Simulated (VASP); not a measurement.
# Fe (Fm-3m) in VASP: a series of runs, part 2 of 2

VASP 6.6.1. Earlier steps stand in the parts before.

**5. Single point, RPBE (volume scaled by 0.96)**

File INCAR:

```
  PREC = Accurate
  ENCUT = 520
  EDIFF = 1E-6
  ISMEAR = -1
  SIGMA = 0.1
  LREAL = F
  LASPH = T
  NELM = 80
  ALGO = Normal
  ISIF = 2
  LWAVE = F
  LCHARG = F
  GGA = RP
  NBANDS = 10
```

File KPOINTS:

```
regular mesh
0
Gamma
  17 17 17
```

File POSCAR:

```
Fe
1.0
    0.0000000000      1.7143916137      1.7143916137
    1.7143916137      0.0000000000      1.7143916137
    1.7143916137      1.7143916137      0.0000000000
Fe
1
Direct
    0.0000000000      0.0000000000      0.0000000000
```

Potentials or basis: VASP PAW PBE potentials, release 64 (Fe).

The run is started by

```sh
cat potpaw_PBE.64/Fe/POTCAR > POTCAR
mpirun -np 1 vasp_std > vasp.out
```

OUTCAR:

```text
PREC = Accurate
   ENCUT = 520
   EDIFF = 1E-6
   ISMEAR = -1
   LREAL = F
   LASPH = T
   NELM = 80
   ISIF = 2
   GGA = RP

 ion  position               nearest neighbor table
   1  0.000  0.000  0.000-

  LATTYP: Found a face centered cubic cell.
 ALAT       =     3.4287832274

  Lattice vectors:

 A1 = (   0.0000000000,   1.7143916137,   1.7143916137)
 A2 = (   1.7143916137,   0.0000000000,   1.7143916137)
 A3 = (   1.7143916137,   1.7143916137,   0.0000000000)

Analysis of symmetry for initial positions (statically):
=====================================================================
 Subroutine PRICEL returns:
 Original cell was already a primitive cell.

 Routine SETGRP: Setting up the symmetry group for a
 face centered cubic supercell.

 Subroutine GETGRP returns: Found 48 space group operations
 (whereof 48 operations were pure point group operations)
 out of a pool of 48 trial point group operations.

The static configuration has the point symmetry O_h .

Analysis of symmetry for dynamics (positions and initial velocities):
=====================================================================
 Subroutine PRICEL returns:
 Original cell was already a primitive cell.

 Routine SETGRP: Setting up the symmetry group for a
 face centered cubic supercell.

 Subroutine GETGRP returns: Found 48 space group operations
 (whereof 48 operations were pure point group operations)
 out of a pool of 48 trial point group operations.

The dynamic configuration has the point symmetry O_h .

 Subroutine INISYM returns: Found 48 space group operations
 (whereof 48 operations are pure point group operations),
 and found     1 'primitive' translations

----------------------------------------------------------------------------------------

                                     Primitive cell

[... 104 lines left out ...]
   EFERMI_NEDOS =   21; number of points for ismear=-14 and -15
   IALGO  =     38    algorithm
   IMIX   =      4    mixing-type and parameters
     AMIX     =   0.40;   BMIX     =  1.00
     AMIX_MAG =   1.60;   BMIX_MAG =  1.00
  volume/ion in A,a.u.               =      10.08        68.01
  Fermi-wavevector in a.u.,A,eV,Ry     =   1.515833  2.864510 31.262797  2.297751
  Thomas-Fermi vector in A             =   2.625304
   LORBIT       =      0    0 simple, 1 ext, 2 COOP (PROOUT), +10 PAW based schemes
   GGA     = RP    functional components
   LHFCALC =     F    Hartree Fock is set to
   AEXX    =    0.0000 exact exchange contribution
   IVDW    =     0    specifies the selected vdW correction
   LEPSILON=     F    determine dielectric tensor
   LRPA    =     F    only Hartree local field effects (RPA)
 non-spin polarized calculation
  energy-cutoff  :      520.00
  volume of cell :       10.08
 maximum number of plane-waves:       290
 NGX is ok and might be reduce to    18
   NGX =  9   NGY =  9   NGZ =  9

 number of electron       8.0000008 magnetization

 Free energy of the ion-electron system (eV)
  ---------------------------------------------------
  ext. energy  EPLUGINS =         0.00000000
  ---------------------------------------------------
  free energy    TOTEN  =        -7.52451494 eV

  energy without entropy =       -7.46611204  energy(sigma->0) =       -7.49531349

 E-fermi :   7.1049     XC(G=0): -13.7758

 val. band max:        7.0990638446   @ k =   0.2353   0.0000   0.0000
 cond. band min:       7.1051954110   @ k =   0.2941   0.1176   0.0000
 fundamental gap:      0.0061315664
 Fermi energy:         7.1049112211

 k-point     1 :       0.0000    0.0000    0.0000
  band No.  band energies     occupation
      1      -1.8234      2.00000
      2       5.4434      2.00000
      3       5.4434      2.00000
      4       5.4434      2.00000
      5       7.0267      1.37223
      6       7.0267      1.37223
      7      30.5026      0.00000
      8      36.1709      0.00000
      9      36.1709      0.00000
     10      36.1709      0.00000
[... 287 lines left out ...]
 k-point    24 :      -0.1176    0.0588    0.0000
  band No.  band energies     occupation
      1      -0.9058      2.00000
      2       5.1059      2.00000
      3       5.6833      2.00000
      4       5.6877      2.00000
      5       6.7989      1.91045
      6       7.0859      1.09499
      7      28.8025      0.00000
      8      31.2229      0.00000
      9      34.6915      0.00000
     10      36.9090      0.00000

 [... further k-points ...]
[... 5 lines left out ...]
  --------------------------------------------------------------------------------------
  -------------------------------------------------------------------------------------
  Total        0.7080816      0.7080816      0.7080816     -0.0000000      0.0000000     -0.0000000
  in kB      112.5728825    112.5728825    112.5728825     -0.0000000      0.0000000     -0.0000000
  external PRESSURE =     112.5728825 kB  Pullay stress =       0.0000000 kB

 VOLUME and BASIS-vectors are now :
 -----------------------------------------------------------------------------
  energy-cutoff  :      520.00
  volume of cell :       10.08
      direct lattice vectors                 reciprocal lattice vectors
     0.000000000  1.714391614  1.714391614    -0.291648650  0.291648650  0.291648650
     1.714391614  0.000000000  1.714391614     0.291648650 -0.291648650  0.291648650
     1.714391614  1.714391614  0.000000000     0.291648650  0.291648650 -0.291648650

 POSITION                                       TOTAL-FORCE (eV/Angst)
 -----------------------------------------------------------------------------------
      0.00000      0.00000      0.00000         0.000000      0.000000      0.000000
 -----------------------------------------------------------------------------------
    total drift:                               -0.000000     -0.000000      0.000000

  FREE ENERGIE OF THE ION-ELECTRON SYSTEM (eV)
  ---------------------------------------------------
  free  energy   TOTEN  =        -7.5245149421 eV

  energy  without entropy=       -7.4661120351  energy(sigma->0) =       -7.49531349
```

OSZICAR:

```text
N       E                     dE             d eps       ncg     rms          rms(c)
DAV:   1     0.170940126580E+02    0.17094E+02   -0.43839E+03  3504   0.107E+03
DAV:   2    -0.846920735442E+01   -0.25563E+02   -0.24072E+02  3338   0.132E+02
DAV:   3    -0.898568581917E+01   -0.51648E+00   -0.51384E+00  3694   0.236E+01
DAV:   4    -0.898761608133E+01   -0.19303E-02   -0.19299E-02  3524   0.133E+00
DAV:   5    -0.898762893261E+01   -0.12851E-04   -0.12850E-04  3580   0.106E-01    0.120E+01
DAV:   6    -0.762938791643E+01    0.13582E+01   -0.11636E+01  3586   0.535E+01    0.170E+00
DAV:   7    -0.754278219930E+01    0.86606E-01   -0.54115E-01  3636   0.113E+01    0.792E-01
DAV:   8    -0.752861127570E+01    0.14171E-01   -0.87387E-03  4770   0.894E-01    0.322E-01
DAV:   9    -0.752453682596E+01    0.40744E-02   -0.27121E-03  3962   0.331E-01    0.561E-02
DAV:  10    -0.752451696719E+01    0.19859E-04   -0.31132E-05  4316   0.694E-02    0.147E-02
DAV:  11    -0.752451479536E+01    0.21718E-05   -0.11605E-06  2204   0.122E-02    0.106E-03
DAV:  12    -0.752451494208E+01   -0.14672E-06   -0.34817E-08  1728   0.229E-03
   1 F= -.75245149E+01 E0= -.74953135E+01  d E =-.584029E-01
```

It took 29 s on 1 thread of AMD EPYC 7R13, shared host; peak memory 0.1 GiB.

Results:

```
Free energy            : -7.5245 eV
Pressure               : 11.3 GPa
Band gap on the k mesh : zero (band 4 reaches 8.36 eV, above the bottom of band 5 at 6.33 eV)
```

Levels at points of the mesh, in eV from the Fermi level:
| k point | band 2 | band 3 | band 4 | band 5 | band 6 | band 7 |
| --- | --- | --- | --- | --- | --- | --- |
| (0.00, 0.00, 0.00) | -1.66 | -1.66 | -1.66 | -0.08 | -0.08 | 23.40 |

Caveat: the PAW data sets were made with another functional, which shifts forces and pressure a little; the run has no spin polarisation. Spin polarisation is off, so any magnetic state and its effect on volume and gap are missing.

**6. Single point, RPBE**

File INCAR:

```
PREC = Accurate
ENCUT = 520
EDIFF = 1E-6
ISMEAR = -1
SIGMA = 0.1
LREAL = F
LASPH = T
NELM = 60
ALGO = Normal
ISIF = 2
LWAVE = F
LCHARG = F
GGA = RP
NBANDS = 10
```

File KPOINTS:

```
Automatic mesh
0
Gamma
  17 17 17
```

File POSCAR:

```
Fe
1.0
    0.0000000000      1.7378793490      1.7378793490
    1.7378793490      0.0000000000      1.7378793490
    1.7378793490      1.7378793490      0.0000000000
Fe
1
Direct
    0.0000000000      0.0000000000      0.0000000000
```

Potentials or basis: VASP PAW PBE potentials, release 64 (Fe).

The run is started by

```sh
cat potpaw_PBE.64/Fe/POTCAR > POTCAR
mpirun -np 1 vasp_std > vasp.out
```

OUTCAR:

```text
PREC = Accurate
   ENCUT = 520
   EDIFF = 1E-6
   ISMEAR = -1
   LREAL = F
   LASPH = T
   NELM = 60
   ISIF = 2
   GGA = RP

 ion  position               nearest neighbor table
   1  0.000  0.000  0.000-

  LATTYP: Found a face centered cubic cell.
 ALAT       =     3.4757586980

  Lattice vectors:

 A1 = (   0.0000000000,   1.7378793490,   1.7378793490)
 A2 = (   1.7378793490,   0.0000000000,   1.7378793490)
 A3 = (   1.7378793490,   1.7378793490,   0.0000000000)

Analysis of symmetry for initial positions (statically):
[... 479 lines left out ...]
      2       4.7669      2.00000
      3       5.3104      2.00000
      4       5.3142      2.00000
      5       6.3606      1.89404
      6       6.6296      1.09653
      7      27.8488      0.00000
      8      30.2490      0.00000
      9      33.5991      0.00000
     10      35.7762      0.00000

 [... further k-points ...]
[... 5 lines left out ...]
  --------------------------------------------------------------------------------------
  -------------------------------------------------------------------------------------
  Total       -0.0263410     -0.0263410     -0.0263410     -0.0000000      0.0000000     -0.0000000
  in kB       -4.0202628     -4.0202628     -4.0202628     -0.0000000      0.0000000     -0.0000000
  external PRESSURE =      -4.0202628 kB  Pullay stress =       0.0000000 kB

 VOLUME and BASIS-vectors are now :
 -----------------------------------------------------------------------------
  energy-cutoff  :      520.00
  volume of cell :       10.50
      direct lattice vectors                 reciprocal lattice vectors
     0.000000000  1.737879349  1.737879349    -0.287706969  0.287706969  0.287706969
     1.737879349  0.000000000  1.737879349     0.287706969 -0.287706969  0.287706969
     1.737879349  1.737879349  0.000000000     0.287706969  0.287706969 -0.287706969

 POSITION                                       TOTAL-FORCE (eV/Angst)
 -----------------------------------------------------------------------------------
      0.00000      0.00000      0.00000         0.000000      0.000000     -0.000000
 -----------------------------------------------------------------------------------
    total drift:                                0.000000     -0.000000      0.000000

  FREE ENERGIE OF THE ION-ELECTRON SYSTEM (eV)
  ---------------------------------------------------
  free  energy   TOTEN  =        -7.5381023716 eV

  energy  without entropy=       -7.4763261390  energy(sigma->0) =       -7.50721426
```

stdout:

```text
POSCAR found type information on POSCAR Fe
 POSCAR found :  1 types and       1 ions
 scaLAPACK will be used
 -----------------------------------------------------------------------------
|                                                                             |
|                                                                             |
|     You enforced a specific xc type in the INCAR file but a different       |
|     I HOPE YOU KNOW WHAT YOU ARE DOING!                                     |
|                                                                             |
 -----------------------------------------------------------------------------

 LDA part: xc-table for (Slater+PW92), standard interpolation
 POSCAR, INCAR and KPOINTS ok, starting setup
 FFT: planning ... GRIDC
 FFT: planning ... GRID_SOFT
 FFT: planning ... GRID
 WAVECAR not read
 entering main loop
```

Run time: 33 s. Hardware: 1 thread of AMD EPYC 7R13, shared host; peak memory 0.1 GiB.

What came out:

| Item | Value |
| --- | --- |
| Free energy | -7.5381 eV |
| Pressure | -0.4 GPa |
| Band gap on the k mesh | zero (band 4 reaches 7.83 eV, above the bottom of band 5 at 5.92 eV) |

Caveat: the PAW data sets were made with another functional, which shifts forces and pressure a little; the run has no spin polarisation.

**7. Summary**

| cell | k mesh | gap on the mesh (eV) | pressure (GPa) |
| --- | --- | --- | --- |
| a = 2.458 Å, angles 60.0°, 1 atom | 15 × 15 × 15 | none | -0.5 |
| a = 2.355 Å, angles 60.0°, 1 atom | 17 × 17 × 17 | none | 44.3 |
| a = 2.390 Å, angles 60.0°, 1 atom | 17 × 17 × 17 | none | 25.9 |
| a = 2.425 Å, angles 60.0°, 1 atom | 17 × 17 × 17 | none | 11.3 |
| a = 2.458 Å, angles 60.0°, 1 atom | 17 × 17 × 17 | none | -0.4 |

Alike in all rows: task single point; level RPBE; potentials or basis VASP PAW PBE potentials, release 64 (Fe); no spin polarisation; cutoff (eV) 520; smearing fermi-dirac 0.1 eV.

Caveats: the PAW data sets were made with another functional, which shifts forces and pressure a little; the run has no spin polarisation.

Absolute energies hang on the potentials; compare differences alone.
